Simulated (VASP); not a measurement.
# Be3Te2S (Immm) in VASP: single point with PBE

Aim: the single point of Be3Te2S with PBE.

Program: VASP 6.6.1. These are calculated values, not measurements. Logs are shortened: lines on timing, memory, paths and dates and some standing lists are left out, and cuts for length are marked.

### 1 The cell of the first run

It takes space group Immm (No. 71, orthorhombic). Conventional cell: a = 3.572 Å, b = 5.095 Å, c = 11.416 Å, α = 90.00°, β = 90.00°, γ = 90.00°. Be (site symmetry mmm) has 2 S at 2.55 Å and 4 Te at 2.58 Å and 10 Be at 3.42 to 3.57 Å within 3.6 Å. Within 3.1 Å of Be (site symmetry mm2) lie 2 S at 2.28 Å and 4 Te at 2.59 to 3.02 Å and 1 Be at 2.82 Å. Within 3.4 Å of Te (site symmetry mm2) lie 6 Be at 2.58 to 3.02 Å. S (site symmetry mmm) has 6 Be at 2.28 to 2.55 Å within 3.0 Å.

The cell was generated, and may not be a known phase.

### 2 Single point, PBE

INCAR reads:

```
ALGO = Normal
EDIFF = 1E-6
ENCUT = 600
GGA = PE
GGA_COMPAT = F
ISIF = 2
ISMEAR = 0
LASPH = T
LCHARG = F
LREAL = F
LWAVE = F
NBANDS = 21
NELM = 120
PREC = Accurate
SIGMA = 0.15
```

KPOINTS reads:

```
k-points
0
Gamma
  4 4 4
```

POSCAR reads:

```
Be3Te2S
1.0
   -1.7858274037      2.5473217289      5.7079878668
    1.7858274037     -2.5473217289      5.7079878668
    1.7858274037      2.5473217289     -5.7079878668
Be Te S
3 2 1
Direct
    0.0000000000      0.0000000000      0.0000000000
    0.6234729682      0.6234729682      0.0000000000
    0.3765270318      0.3765270318      0.0000000000
    0.1631772003      0.6631772003      0.5000000000
    0.8368227997      0.3368227997      0.5000000000
    0.5000000000      0.0000000000      0.5000000000
```

Potentials or basis: VASP PAW PBE potentials, release 64 (Be, Te, S).

Launch:

```sh
$ cat potpaw_PBE.64/Be/POTCAR potpaw_PBE.64/Te/POTCAR potpaw_PBE.64/S/POTCAR > POTCAR
$ mpirun -np 1 vasp_std > vasp.out
```

OUTCAR:

```text
EDIFF = 1E-6
   ENCUT = 600
   GGA = PE
   ISIF = 2
   ISMEAR = 0
   LASPH = T
   LREAL = F
   NELM = 120
   PREC = Accurate

 ion  position               nearest neighbor table
   1  0.000  0.000  0.000-   6 2.55   6 2.55   4 2.58   4 2.58   5 2.58   5 2.58
   2  0.623  0.623  0.000-   6 2.28   6 2.28   4 2.59   4 2.59   5 3.02   5 3.02
   3  0.377  0.377  0.000-   6 2.28   6 2.28   5 2.59   5 2.59   4 3.02   4 3.02
   4  0.163  0.663  0.500-   1 2.58   1 2.58   2 2.59   2 2.59   3 3.02   3 3.02
   5  0.837  0.337  0.500-   1 2.58   1 2.58   3 2.59   3 2.59   2 3.02   2 3.02
   6  0.500  0.000  0.500-   2 2.28   3 2.28   2 2.28   3 2.28   1 2.55   1 2.55

  LATTYP: Found a body centered orthorhombic cell.
 ALAT       =     3.5716548074
 B/A-ratio  =     1.4264098107
 C/A-ratio  =     3.1962707342

  Lattice vectors:

 A1 = (  -1.7858274037,   2.5473217289,   5.7079878668)
 A2 = (   1.7858274037,  -2.5473217289,   5.7079878668)
 A3 = (   1.7858274037,   2.5473217289,  -5.7079878668)

Analysis of symmetry for initial positions (statically):
=====================================================================
 Subroutine PRICEL returns:
 Original cell was already a primitive cell.

 Routine SETGRP: Setting up the symmetry group for a
 body centered orthorhombic supercell.

 Subroutine GETGRP returns: Found  8 space group operations
 (whereof  8 operations were pure point group operations)
 out of a pool of  8 trial point group operations.

The static configuration has the point symmetry D_2h.

Analysis of symmetry for dynamics (positions and initial velocities):
=====================================================================
 Subroutine PRICEL returns:
 Original cell was already a primitive cell.

 Routine SETGRP: Setting up the symmetry group for a
 body centered orthorhombic supercell.

 Subroutine GETGRP returns: Found  8 space group operations
 (whereof  8 operations were pure point group operations)
 out of a pool of  8 trial point group operations.

The dynamic configuration has the point symmetry D_2h.

 Subroutine INISYM returns: Found  8 space group operations
 (whereof  8 operations are pure point group operations),
 and found     1 'primitive' translations

----------------------------------------------------------------------------------------

                                     Primitive cell

  volume of cell :     103.8643

  direct lattice vectors                    reciprocal lattice vectors
    -1.785827404  2.547321729  5.707987867     0.000000000  0.196284590  0.087596542
     1.785827404 -2.547321729  5.707987867     0.279982264  0.000000000  0.087596542
     1.785827404  2.547321729 -5.707987867     0.279982264  0.196284590  0.000000000

  length of vectors
     6.500704038  6.500704038  6.500704038     0.214943700  0.293365340  0.341932315

  position of ions in fractional coordinates (direct lattice)
     0.000000000  0.000000000  0.000000000
     0.623472968  0.623472968  0.000000000
     0.376527032  0.376527032  0.000000000
     0.163177200  0.663177200  0.500000000
     0.836822800  0.336822800  0.500000000
     0.500000000  0.000000000  0.500000000

  ion indices of the primitive-cell ions
   primitive index   ion index
                 1           1
                 2           2
                 3           3
                 4           4
                 5           5
                 6           6

----------------------------------------------------------------------------------------

 KPOINTS: k-points

Automatic generation of k-mesh.
 Grid dimensions read from file:
 generate k-points for:    4    4    4

 Generating k-lattice:

  Cartesian coordinates                     Fractional coordinates (reciprocal lattice)
     0.000000000  0.049071147  0.021899136     0.250000000  0.000000000  0.000000000
     0.069995566  0.000000000  0.021899136     0.000000000  0.250000000 -0.000000000
     0.069995566  0.049071147  0.000000000     0.000000000 -0.000000000  0.250000000

  Length of vectors
     0.053735925  0.073341335  0.085483079

  Shift w.r.t. Gamma in fractional coordinates (k-lattice)
     0.000000000  0.000000000  0.000000000

 Subroutine IBZKPT returns following result:
 ===========================================

 Found     18 irreducible k-points:

 Following reciprocal coordinates:
            Coordinates               Weight
  0.000000  0.000000  0.000000      1.000000
  0.250000  0.000000  0.000000      4.000000
  0.500000  0.000000  0.000000      2.000000
  0.000000  0.250000 -0.000000      4.000000
  0.250000  0.250000  0.000000      8.000000
  0.500000  0.250000  0.000000      8.000000
[... 10 lines left out ...]
 -0.250000 -0.250000  0.250000      2.000000
  0.500000  0.500000  0.500000      1.000000
   k-points           NKPTS =     18   k-points in BZ     NKDIM =     18   number of bands    NBANDS=     21
   number of dos      NEDOS =    301   number of ions     NIONS =      6
   total plane-waves  NPLWV = 157464
   dimension x,y,z NGX =    54 NGY =   54 NGZ =   54
   dimension x,y,z NGXF=   108 NGYF=  108 NGZF=  108
   ions per type =               3   2   1
   NGX,Y,Z   is equivalent  to a cutoff of  13.81, 13.81, 13.81 a.u.
   NGXF,Y,Z  is equivalent  to a cutoff of  27.62, 27.62, 27.62 a.u.
 SYSTEM =  unknown system
   PREC   = accura    normal or accurate (medium, high low for compatibility)
   ISTART =      0    job   : 0-new  1-cont  2-samecut
   ICHARG =      2    charge: 1-file 2-atom 10-const
   ISPIN  =      1    spin polarized calculation?
   LNONCOLLINEAR =      F non collinear calculations
   LSORBIT =      F    spin-orbit coupling
   LASPH  =      T    aspherical Exc in radial PAW
   ENCUT  =  600.0 eV  44.10 Ry    6.64 a.u.  12.98 12.98 12.98*2*pi/ulx,y,z
   NELM   =    120;   NELMIN=  2; NELMDL= -5     # of ELM steps
   EDIFF  = 0.1E-05   stopping-criterion for ELM
   LREAL  =      F    real-space projection
   EDIFFG = 0.1E-04   stopping-criterion for IOM
   NSW    =      0    number of steps for IOM
   IBRION =     -1    ionic relax: 0-MD 1-quasi-New 2-CG
   NFREE  =      0    steps in history (QN), initial steepest desc. (CG)
   ISIF   =      2    stress and relaxation
   ISYM   =      2    0-nonsym 1-usesym 2-fastsym
   POTIM  = 0.5000    time-step for ionic-motion
   TEBEG  =    0.0;   TEEND  =   0.0 temperature during run
   PSTRESS=    0.0 pullay stress
   NELECT =      24.0000    total number of electrons
   NUPDOWN=      -1.0000    fix difference up-down
   EMIN   =  10.00;   EMAX   =-10.00  energy-range for DOS
   EFERMI =   0.00;   METHOD = LEGACY
   ISMEAR =     0;   SIGMA  =   0.15  broadening in eV -4-tet -1-fermi 0-gaus
   EFERMI_NEDOS =   21; number of points for ismear=-14 and -15
   IALGO  =     38    algorithm
   IMIX   =      4    mixing-type and parameters
     AMIX     =   0.40;   BMIX     =  1.00
     AMIX_MAG =   1.60;   BMIX_MAG =  1.00
  volume/ion in A,a.u.               =      17.31       116.82
  Fermi-wavevector in a.u.,A,eV,Ry     =   1.004592  1.898404 13.731075  1.009206
  Thomas-Fermi vector in A             =   2.137218
   LORBIT       =      0    0 simple, 1 ext, 2 COOP (PROOUT), +10 PAW based schemes
   GGA     = PE    functional components
   LHFCALC =     F    Hartree Fock is set to
   AEXX    =    0.0000 exact exchange contribution
   IVDW    =     0    specifies the selected vdW correction
   LEPSILON=     F    determine dielectric tensor
   LRPA    =     F    only Hartree local field effects (RPA)
 non-spin polarized calculation
 Gauss-broadening in eV      SIGMA  =   0.15
  energy-cutoff  :      600.00
  volume of cell :      103.86
 maximum number of plane-waves:      3490
 NGX is ok and might be reduce to    54

 number of electron      23.9999999 magnetization

 Free energy of the ion-electron system (eV)
  ---------------------------------------------------
  ext. energy  EPLUGINS =         0.00000000
  ---------------------------------------------------
  free energy    TOTEN  =       -21.75587119 eV

  energy without entropy =      -21.74407436  energy(sigma->0) =      -21.74997277

 E-fermi :   7.4102     XC(G=0): -10.0302

 val. band max:        7.3021868014   @ k =  -0.2500  -0.2500   0.2500
 cond. band min:       7.4357391877   @ k =   0.2500  -0.2500   0.2500
 fundamental gap:      0.1335523863
 Fermi energy:         7.4102469943

 k-point     1 :       0.0000    0.0000    0.0000
  band No.  band energies     occupation
      1      -7.4157      2.00000
      2      -4.9787      2.00000
      3      -3.8004      2.00000
      4       1.2797      2.00000
      5       1.5445      2.00000
      6       1.6346      2.00000
[... 13 lines left out ...]
     20      13.4686      0.00000
     21      13.9292      0.00000

 k-point     2 :       0.2500    0.0000    0.0000
  band No.  band energies     occupation
      1      -7.2309      2.00000
      2      -5.1329      2.00000
      3      -4.0960      2.00000
      4       0.4737      2.00000
      5       0.8810      2.00000
      6       3.3314      2.00000
[... 13 lines left out ...]
     20      13.0271      0.00000
     21      13.7196      0.00000

 k-point     3 :       0.5000    0.0000    0.0000
  band No.  band energies     occupation
      1      -7.0018      2.00000
      2      -5.2058      2.00000
      3      -4.5716      2.00000
      4       0.0645      2.00000
      5       2.2008      2.00000
      6       2.2628      2.00000
[... 13 lines left out ...]
     20      12.7282      0.00000
     21      13.0622      0.00000
[... 313 lines left out ...]
 k-point    17 :      -0.2500   -0.2500    0.2500
  band No.  band energies     occupation
      1      -7.3150      2.00000
      2      -5.1890      2.00000
      3      -3.9032      2.00000
      4       0.9085      2.00000
      5       1.8855      2.00000
      6       2.4654      2.00000
[... 13 lines left out ...]
     20      12.8532      0.00000
     21      13.9046      0.00000

 k-point    18 :       0.5000    0.5000    0.5000
  band No.  band energies     occupation
      1      -7.1942      2.00000
      2      -5.4209      2.00000
      3      -3.9839      2.00000
      4       0.6924      2.00000
      5       2.7014      2.00000
      6       3.1203      2.00000
[... 13 lines left out ...]
     20      12.8202      0.00000
     21      13.3060      0.00000

------------------------ aborting loop because EDIFF is reached ----------------------------------------

  FORCE on cell =-STRESS in cart. coord.  units (eV):
  Direction    XX          YY          ZZ          XY          YZ          ZX
  --------------------------------------------------------------------------------------
  -------------------------------------------------------------------------------------
  Total        0.1106799     -0.3683517      0.0783324     -0.0000000      0.0000000      0.0000000
  in kB        1.7073131     -5.6820746      1.2083303     -0.0000000      0.0000000      0.0000000
  external PRESSURE =      -0.9221437 kB  Pullay stress =       0.0000000 kB

 VOLUME and BASIS-vectors are now :
 -----------------------------------------------------------------------------
  energy-cutoff  :      600.00
  volume of cell :      103.86
      direct lattice vectors                 reciprocal lattice vectors
    -1.785827404  2.547321729  5.707987867     0.000000000  0.196284590  0.087596542
     1.785827404 -2.547321729  5.707987867     0.279982264  0.000000000  0.087596542
     1.785827404  2.547321729 -5.707987867     0.279982264  0.196284590  0.000000000

 POSITION                                       TOTAL-FORCE (eV/Angst)
 -----------------------------------------------------------------------------------
      0.00000      0.00000      0.00000         0.000000      0.000000     -0.000000
      0.00000      0.00000      7.11755        -0.000000     -0.000000     -0.009869
      0.00000      0.00000      4.29842         0.000000     -0.000000      0.009869
      1.78583      0.00000      1.86283        -0.000000      0.000000     -0.005875
      0.00000      2.54732      3.84516        -0.000000      0.000000      0.005875
      0.00000      2.54732      0.00000         0.000000      0.000000     -0.000000
 -----------------------------------------------------------------------------------
    total drift:                               -0.000000      0.000000     -0.000000

  FREE ENERGIE OF THE ION-ELECTRON SYSTEM (eV)
  ---------------------------------------------------
  free  energy   TOTEN  =       -21.7558711858 eV

  energy  without entropy=      -21.7440743625  energy(sigma->0) =      -21.74997277
```

Wall time 2.8 min (1 thread of Intel Xeon (Emerald Rapids), shared host); peak memory 0.41 GiB.

What came out:

| Quantity | Value |
| --- | --- |
| Free energy | -21.7559 eV |
| Pressure | -0.1 GPa |
| Largest force | 0.010 eV/Å |
| Band gap on the k mesh | zero (bands 12 and 13 overlap by 0.85 eV) |

Forces on the atoms (eV/Å):
```
Be   0.000  0.000  0.000
Be   0.000  0.000 -0.010
Be   0.000  0.000  0.010
Te   0.000  0.000 -0.006
Te   0.000  0.000  0.006
S    0.000  0.000  0.000
```

Stress tensor (GPa, compression positive):
```
 0.17  0.00  0.00
 0.00 -0.57  0.00
 0.00  0.00  0.12
```

Levels at points of the mesh, in eV from the Fermi level:
| k point | band 10 | band 11 | band 12 | band 13 | band 14 | band 15 |
| --- | --- | --- | --- | --- | --- | --- |
| (0.00, 0.00, 0.00) | -1.05 | -0.98 | -0.19 | 0.49 | 1.17 | 2.64 |
| (0.50, 0.00, 0.00) | -1.12 | -0.97 | 0.16 | 1.39 | 1.85 | 2.10 |
| (0.00, 0.50, 0.00) | -3.30 | -3.04 | -1.92 | -0.69 | 0.99 | 2.56 |
| (0.50, 0.50, 0.00) | -3.40 | -1.42 | -1.10 | 2.19 | 2.49 | 2.57 |
| (0.50, 0.50, 0.50) | -2.83 | -1.13 | -0.85 | 0.78 | 1.10 | 3.05 |

Caveat: the k points lie up to 0.46 Å⁻¹ apart, too coarse for converged energies and pressures of a metal; spin-orbit coupling is left out, which moves the levels of the heavy elements.

The gap in the log of VASP goes by the Fermi energy; the results here count the filled bands.